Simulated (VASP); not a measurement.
# Ge2CN4 (P2_1/m) in VASP: single point with r2SCAN

Aim: the single point of Ge2CN4 with r2SCAN.

All numbers are computed with VASP 6.6.1; they aren't measurements. Logs are shortened: lines on timing, memory, paths and dates and some standing lists are left out, and cuts for length are marked.

### Step 1. The cell of the first run

It takes space group P2_1/m (No. 11, monoclinic). The conventional cell has a = 7.524 Å, b = 2.905 Å, c = 7.541 Å, α = 90.00°, β = 119.53°, γ = 90.00°. Ge (site symmetry m) has 4 N at 1.80 to 1.86 Å within 2.4 Å. Ge (site symmetry m) has 4 N at 1.80 to 1.83 Å within 2.4 Å. Within 1.9 Å of C (site symmetry m) lie 4 N at 1.41 to 1.69 Å. N (site symmetry m) has 1 C at 1.41 Å and 2 Ge at 1.83 to 1.86 Å within 1.9 Å. N (site symmetry m) has 2 C at 1.69 Å and 1 Ge at 1.81 Å within 2.2 Å. N (site symmetry m) has 3 Ge at 1.80 to 1.82 Å within 2.4 Å. Within 1.9 Å of N (site symmetry m) lie 1 C at 1.42 Å and 2 Ge at 1.80 Å.

### Step 2. Single point, r2SCAN

POSCAR

```
Ge2CN4
1.0
    7.5863375957      0.0000000000      0.0097594017
    0.0000000000      2.9051458706      0.0000000000
   -3.7847913407      0.0000000000      6.5027688162
Ge C N
4 2 8
Direct
    0.3993751763      0.2500000000      0.1959587085
    0.1506361849      0.7500000000      0.7557522034
    0.8493638151      0.2500000000      0.2442477966
    0.6006248237      0.7500000000      0.8040412915
    0.2271875573      0.7500000000      0.4292511523
    0.7728124427      0.2500000000      0.5707488477
    0.6824558793      0.2500000000      0.3554602941
    0.3175441207      0.7500000000      0.6445397059
    0.2917732718      0.2500000000      0.3630770905
    0.3236036476      0.7500000000      0.0315381728
    1.0108838967      0.7500000000      0.3233880159
   -0.0108838967      0.2500000000      0.6766119841
    0.7082267282      0.7500000000      0.6369229095
    0.6763963524      0.2500000000      0.9684618272
```

INCAR.step1

```
SYSTEM = Ge2CN4
PREC = Accurate
ENCUT = 520
ISMEAR = -1
SIGMA = 0.02
LREAL = .False.
LASPH = .True.
NELM = 80
NBANDS = 65
GGA = PE
ALGO = Normal
EDIFF = 1E-4
LWAVE = .True.
LCHARG = .False.
```

INCAR.step2

```
SYSTEM = Ge2CN4
PREC = Accurate
ENCUT = 520
EDIFF = 1E-6
ISMEAR = -1
SIGMA = 0.02
LREAL = .False.
LASPH = .True.
NELM = 80
ALGO = Normal
ISIF = 2
LWAVE = .False.
LCHARG = .True.
METAGGA = R2SCAN
LMIXTAU = .True.
LELF = .True.
LVHAR = .True.
NBANDS = 65
ISTART = 1
```

KPOINTS

```
regular mesh
0
Gamma
  4 8 4
  0 0 0
```

Potentials or basis: VASP PAW PBE potentials, release 64 (Ge_d, C, N).

Started as:

```
cat potpaw_PBE.64/Ge_d/POTCAR potpaw_PBE.64/C/POTCAR potpaw_PBE.64/N/POTCAR > POTCAR
cp INCAR.step1 INCAR
mpirun -np 1 vasp_std > vasp.out
cp INCAR.step2 INCAR
mpirun -np 1 vasp_std > vasp.out
```

OUTCAR:

```text
SYSTEM = Ge2CN4
   PREC = Accurate
   ENCUT = 520
   EDIFF = 1E-6
   ISMEAR = -1
   LREAL = .False.
   LASPH = .True.
   NELM = 80
   ISIF = 2
   METAGGA = R2SCAN
   ISTART = 1

 ion  position               nearest neighbor table
   1  0.399  0.250  0.196-  10 1.80  10 1.80   9 1.81   7 1.86
   2  0.151  0.750  0.756-  12 1.80  12 1.80  10 1.82   8 1.83
   3  0.849  0.250  0.244-  11 1.80  11 1.80  14 1.82   7 1.83
   4  0.601  0.750  0.804-  14 1.80  14 1.80  13 1.81   8 1.86
   5  0.227  0.750  0.429-   8 1.41  11 1.42   9 1.69   9 1.69
   6  0.773  0.250  0.571-   7 1.41  12 1.42  13 1.69  13 1.69
   7  0.682  0.250  0.355-   6 1.41   3 1.83   1 1.86
   8  0.318  0.750  0.645-   5 1.41   2 1.83   4 1.86
   9  0.292  0.250  0.363-   5 1.69   5 1.69   1 1.81
  10  0.324  0.750  0.032-   1 1.80   1 1.80   2 1.82
  11  0.011  0.750  0.323-   5 1.42   3 1.80   3 1.80
  12  0.989  0.250  0.677-   6 1.42   2 1.80   2 1.80
  13  0.708  0.750  0.637-   6 1.69   6 1.69   4 1.81
  14  0.676  0.250  0.968-   4 1.80   4 1.80   3 1.82

  LATTYP: Found a simple monoclinic cell.
 ALAT       =     7.5240047694
 B/A-ratio  =     0.3861169629
 C/A-ratio  =     1.0022420286
 COS(beta)  =    -0.4928199399

  Lattice vectors:

 A1 = (  -3.7847913407,   0.0000000000,   6.5027688162)
 A2 = (   0.0000000000,   2.9051458706,   0.0000000000)
 A3 = (  -3.8015462550,   0.0000000000,  -6.5125282179)

Analysis of symmetry for initial positions (statically):
=====================================================================
 Subroutine PRICEL returns:
 Original cell was already a primitive cell.

 Routine SETGRP: Setting up the symmetry group for a
 simple monoclinic supercell.

 Subroutine GETGRP returns: Found  4 space group operations
 (whereof  2 operations were pure point group operations)
 out of a pool of  4 trial point group operations.

The static configuration has the point symmetry S_2 .
 The point group associated with its full space group is C_2h.

Analysis of symmetry for dynamics (positions and initial velocities):
=====================================================================
 Subroutine PRICEL returns:
 Original cell was already a primitive cell.

 Routine SETGRP: Setting up the symmetry group for a
 simple monoclinic supercell.

 Subroutine GETGRP returns: Found  4 space group operations
 (whereof  2 operations were pure point group operations)
 out of a pool of  4 trial point group operations.

The dynamic configuration has the point symmetry S_2 .
 The point group associated with its full space group is C_2h.

 Subroutine INISYM returns: Found  4 space group operations
 (whereof  2 operations are pure point group operations),
 and found     1 'primitive' translations

----------------------------------------------------------------------------------------

                                     Primitive cell

  volume of cell :     143.4245

  direct lattice vectors                    reciprocal lattice vectors
     7.586337596  0.000000000  0.009759402     0.131717288  0.000000000  0.076663105
     0.000000000  2.905145871  0.000000000     0.000000000  0.344216795  0.000000000
    -3.784791341  0.000000000  6.502768816    -0.000197682  0.000000000  0.153665591

  length of vectors
     7.586343873  2.905145871  7.524004769     0.152403004  0.344216795  0.153665718

  position of ions in fractional coordinates (direct lattice)
     0.399375176  0.250000000  0.195958709
     0.150636185  0.750000000  0.755752203
     0.849363815  0.250000000  0.244247797
     0.600624824  0.750000000  0.804041291
     0.227187557  0.750000000  0.429251152
     0.772812443  0.250000000  0.570748848
     0.682455879  0.250000000  0.355460294
     0.317544121  0.750000000  0.644539706
     0.291773272  0.250000000  0.363077090
     0.323603648  0.750000000  0.031538173
     0.010883897  0.750000000  0.323388016
     0.989116103  0.250000000  0.676611984
     0.708226728  0.750000000  0.636922910
     0.676396352  0.250000000  0.968461827

  ion indices of the primitive-cell ions
   primitive index   ion index
                 1           1
                 2           2
                 3           3
                 4           4
                 5           5
                 6           6
                 7           7
                 8           8
                 9           9
                10          10
                11          11
                12          12
                13          13
                14          14

----------------------------------------------------------------------------------------

 KPOINTS: regular mesh

Automatic generation of k-mesh.
 Grid dimensions read from file:
 generate k-points for:    4    8    4

 Generating k-lattice:

  Cartesian coordinates                     Fractional coordinates (reciprocal lattice)
     0.032929322  0.000000000  0.019165776     0.250000000  0.000000000 -0.000000000
     0.000000000  0.043027099  0.000000000     0.000000000  0.125000000  0.000000000
    -0.000049421  0.000000000  0.038416398     0.000000000  0.000000000  0.250000000

  Length of vectors
     0.038100751  0.043027099  0.038416430

  Shift w.r.t. Gamma in fractional coordinates (k-lattice)
     0.000000000  0.000000000  0.000000000

 Subroutine IBZKPT returns following result:
 ===========================================

 Found     50 irreducible k-points:

 Following reciprocal coordinates:
            Coordinates               Weight
  0.000000  0.000000  0.000000      1.000000
  0.250000  0.000000  0.000000      2.000000
  0.500000  0.000000  0.000000      1.000000
  0.000000  0.125000  0.000000      2.000000
  0.250000  0.125000  0.000000      4.000000
  0.500000  0.125000  0.000000      2.000000
[... 16 lines left out ...]
 -0.250000  0.125000  0.250000      4.000000
  0.000000  0.250000  0.250000      4.000000
 [... further k-points ...]
   k-points           NKPTS =     50   k-points in BZ     NKDIM =     50   number of bands    NBANDS=     65
   number of dos      NEDOS =    301   number of ions     NIONS =     14
   total plane-waves  NPLWV =  75264
   dimension x,y,z NGX =    56 NGY =   24 NGZ =   56
   dimension x,y,z NGXF=   112 NGYF=   48 NGZF=  112
   ions per type =               4   2   8
   NGX,Y,Z   is equivalent  to a cutoff of  12.27, 13.73, 12.37 a.u.
   NGXF,Y,Z  is equivalent  to a cutoff of  24.54, 27.47, 24.75 a.u.
 SYSTEM =  Ge2CN4
   PREC   = accura    normal or accurate (medium, high low for compatibility)
   ISTART =      1    job   : 0-new  1-cont  2-samecut
   ICHARG =      0    charge: 1-file 2-atom 10-const
   ISPIN  =      1    spin polarized calculation?
   LNONCOLLINEAR =      F non collinear calculations
   LSORBIT =      F    spin-orbit coupling
   LASPH  =      T    aspherical Exc in radial PAW
   ENCUT  =  520.0 eV  38.22 Ry    6.18 a.u.  14.11  5.40 13.99*2*pi/ulx,y,z
   NELM   =     80;   NELMIN=  2; NELMDL=  0     # of ELM steps
   EDIFF  = 0.1E-05   stopping-criterion for ELM
   LREAL  =      F    real-space projection
   EDIFFG = 0.1E-04   stopping-criterion for IOM
   NSW    =      0    number of steps for IOM
   IBRION =     -1    ionic relax: 0-MD 1-quasi-New 2-CG
   NFREE  =      0    steps in history (QN), initial steepest desc. (CG)
   ISIF   =      2    stress and relaxation
   ISYM   =      2    0-nonsym 1-usesym 2-fastsym
   POTIM  = 0.5000    time-step for ionic-motion
   TEBEG  =    0.0;   TEEND  =   0.0 temperature during run
   PSTRESS=    0.0 pullay stress
   NELECT =     104.0000    total number of electrons
   NUPDOWN=      -1.0000    fix difference up-down
   EMIN   =  10.00;   EMAX   =-10.00  energy-range for DOS
   EFERMI =   0.00;   METHOD = LEGACY
   ISMEAR =    -1;   SIGMA  =   0.02  broadening in eV -4-tet -1-fermi 0-gaus
   EFERMI_NEDOS =   21; number of points for ismear=-14 and -15
   IALGO  =     38    algorithm
   IMIX   =      4    mixing-type and parameters
     AMIX     =   0.40;   BMIX     =  1.00
     AMIX_MAG =   1.60;   BMIX_MAG =  1.00
  volume/ion in A,a.u.               =      10.24        69.13
  Fermi-wavevector in a.u.,A,eV,Ry     =   1.470770  2.779352 29.431641  2.163165
  Thomas-Fermi vector in A             =   2.585987
   LORBIT       =      0    0 simple, 1 ext, 2 COOP (PROOUT), +10 PAW based schemes
   METAGGA = R2SCAN    functional components
   LHFCALC =     F    Hartree Fock is set to
   AEXX    =    0.0000 exact exchange contribution
   IVDW    =     0    specifies the selected vdW correction
   LEPSILON=     F    determine dielectric tensor
   LRPA    =     F    only Hartree local field effects (RPA)
 non-spin polarized calculation
  energy-cutoff  :      520.00
  volume of cell :      143.42
 maximum number of plane-waves:      3888
   NGX = 29   NGY = 11   NGZ = 27

 number of electron     104.0000008 magnetization

 Free energy of the ion-electron system (eV)
  ---------------------------------------------------
  ext. energy  EPLUGINS =         0.00000000
  ---------------------------------------------------
  free energy    TOTEN  =      -144.52262491 eV

  energy without entropy =     -144.52262491  energy(sigma->0) =     -144.52262491

 E-fermi :   6.4124     XC(G=0): -12.2164

 val. band max:        5.9315469137   @ k =   0.0000   0.1250   0.0000
 cond. band min:       7.3681472825   @ k =   0.5000   0.0000   0.0000
 fundamental gap:      1.4366003688
 Fermi energy:         6.4123642897

 k-point     1 :       0.0000    0.0000    0.0000
  band No.  band energies     occupation
      1     -20.0901      2.00000
      2     -20.0751      2.00000
      3     -19.9094      2.00000
      4     -19.8947      2.00000
      5     -19.8941      2.00000
      6     -19.8919      2.00000
[... 56 lines left out ...]
     63      13.5536      0.00000
     64      14.0630      0.00000

 k-point     2 :       0.2500    0.0000    0.0000
  band No.  band energies     occupation
      1     -20.0894      2.00000
      2     -20.0757      2.00000
      3     -19.9083      2.00000
      4     -19.8959      2.00000
      5     -19.8941      2.00000
      6     -19.8919      2.00000
[... 56 lines left out ...]
     63      13.2908      0.00000
     64      13.5505      0.00000

 k-point     3 :       0.5000    0.0000    0.0000
  band No.  band energies     occupation
      1     -20.0887      2.00000
      2     -20.0764      2.00000
      3     -19.9068      2.00000
      4     -19.8975      2.00000
      5     -19.8941      2.00000
      6     -19.8919      2.00000
[... 1396 lines left out ...]
     63      13.4437      0.00000
     64      13.6902      0.00000

 k-point    24 :       0.0000    0.2500    0.2500
  band No.  band energies     occupation
      1     -20.0446      2.00000
      2     -20.0276      2.00000
      3     -19.9264      2.00000
      4     -19.9186      2.00000
      5     -19.8949      2.00000
      6     -19.8882      2.00000
[... 56 lines left out ...]
     63      13.8800      0.00000
     64      14.0382      0.00000

 [... further k-points ...]

 [bands above 64 left out]

------------------------ aborting loop because EDIFF is reached ----------------------------------------

  FORCE on cell =-STRESS in cart. coord.  units (eV):
  Direction    XX          YY          ZZ          XY          YZ          ZX
  --------------------------------------------------------------------------------------
  -------------------------------------------------------------------------------------
  Total        0.6756984      0.5401882      0.8443290      0.0000000      0.0000000      0.0789515
  in kB        7.5481410      6.0343739      9.4318916      0.0000000      0.0000000      0.8819576
  external PRESSURE =       7.6714689 kB  Pullay stress =       0.0000000 kB

 VOLUME and BASIS-vectors are now :
 -----------------------------------------------------------------------------
  energy-cutoff  :      520.00
  volume of cell :      143.42
      direct lattice vectors                 reciprocal lattice vectors
     7.586337596  0.000000000  0.009759402     0.131717288  0.000000000  0.076663105
     0.000000000  2.905145871  0.000000000     0.000000000  0.344216795  0.000000000
    -3.784791341  0.000000000  6.502768816    -0.000197682  0.000000000  0.153665591

 POSITION                                       TOTAL-FORCE (eV/Angst)
 -----------------------------------------------------------------------------------
      2.28813      0.72629      1.27817        -0.006796      0.000000      0.003408
     -1.71759      2.17886      4.91595         0.011364     -0.000000      0.006884
      5.51913      0.72629      1.59658        -0.011364      0.000000     -0.006884
      1.51341      2.17886      5.23436         0.006796      0.000000     -0.003408
      0.09890      2.17886      2.79354         0.075679      0.000000     -0.048917
      3.70265      0.72629      3.71899        -0.075679     -0.000000      0.048917
      3.83200      0.72629      2.31814        -0.002030      0.000000     -0.058136
     -0.03045      2.17886      4.19439         0.002030     -0.000000      0.058136
      0.83932      0.72629      2.36385        -0.021688      0.000000      0.020337
      2.33560      2.17886      0.20824         0.007111      0.000000     -0.013562
     -1.14139      2.17886      2.10302        -0.024752     -0.000000     -0.018437
      4.94293      0.72629      4.40950         0.024752      0.000000      0.018437
      2.96223      2.17886      4.14867         0.021688      0.000000     -0.020337
      1.46595      0.72629      6.30428        -0.007111      0.000000      0.013562
 -----------------------------------------------------------------------------------
    total drift:                                0.000000      0.000000     -0.000000

  FREE ENERGIE OF THE ION-ELECTRON SYSTEM (eV)
  ---------------------------------------------------
  free  energy   TOTEN  =      -144.5226249147 eV

  energy  without entropy=     -144.5226249147  energy(sigma->0) =     -144.52262491
```

Wall time 56 min (1 thread of Oxide Virtual Turin-like, shared host); peak memory 0.48 GiB.

Results:

```yaml
Free_energy: -144.5226 eV
Pressure: 0.8 GPa
Largest_force: 0.090 eV/Å
Band_gap_on_the_k_mesh: 1.44 eV (least direct gap 1.77 eV)
```

Forces on the atoms (eV/Å):
```
Ge  -0.007  0.000  0.003
Ge   0.011  0.000  0.007
Ge  -0.011  0.000 -0.007
Ge   0.007  0.000 -0.003
C    0.076  0.000 -0.049
C   -0.076  0.000  0.049
N   -0.002  0.000 -0.058
N    0.002  0.000  0.058
N   -0.022  0.000  0.020
N    0.007  0.000 -0.014
N   -0.025  0.000 -0.018
N    0.025  0.000  0.018
N    0.022  0.000 -0.020
N   -0.007  0.000  0.014
```

Caveat: the PAW data sets were made with another functional, which shifts forces and pressure a little. A k mesh can miss the band edges.
